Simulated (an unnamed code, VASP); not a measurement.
**CrPb: VASP beside the unnamed code**

```
Cr Pb
1.0
     3.53172    0.00000    3.53172
     0.00000    3.53172    3.53172
     0.00000    0.00000    7.06345
Cr Pb
2 2
Direct
  0.00000 0.00000 0.00000
  0.00000 0.00000 0.50000
  0.50000 0.50000 0.75000
  0.50000 0.50000 0.25000
```

Alike in both runs: task single point; functional PBEsol; k mesh 12 × 12 × 6; occupations gaussian, width 0.1 eV; collinear spin.

```csv
,VASP,unnamed code
version,VASP 6.6.1,unnamed code
potentials or method,"VASP PAW PBE potentials, release 64 (Cr_pv, Pb_d)","scalar-relativistic, plane waves, PAW"
plane-wave cutoff (eV),520,420
valence electrons in the cell,52,56
```

|  | VASP | unnamed code | unnamed code less VASP |
| --- | --- | --- | --- |
| gap on the k mesh at the Fermi level (eV) | none | none | - |
| pressure (GPa) | -3.6 | -3.6 | +0.01 |
| net moment per atom (μB) | 0.00 | 0.00 | 0.000 |
| size of the moment on the site where the two differ most (μB) | 3.73 | 3.86 | +0.130 |

VASP's potentials were made for PBE, not for PBEsol. Site moments also hang on the region over which each program counts them. A gap of «none» marks a metal or a gap that the smearing closes. With one functional, cell and mesh, what is left measures potentials, basis and numerics. VASP's potentials hold 52 valence electrons a cell and the unnamed code's 56, so a difference there can come from the potentials and not from the codes.

Spin-orbit coupling is off throughout.
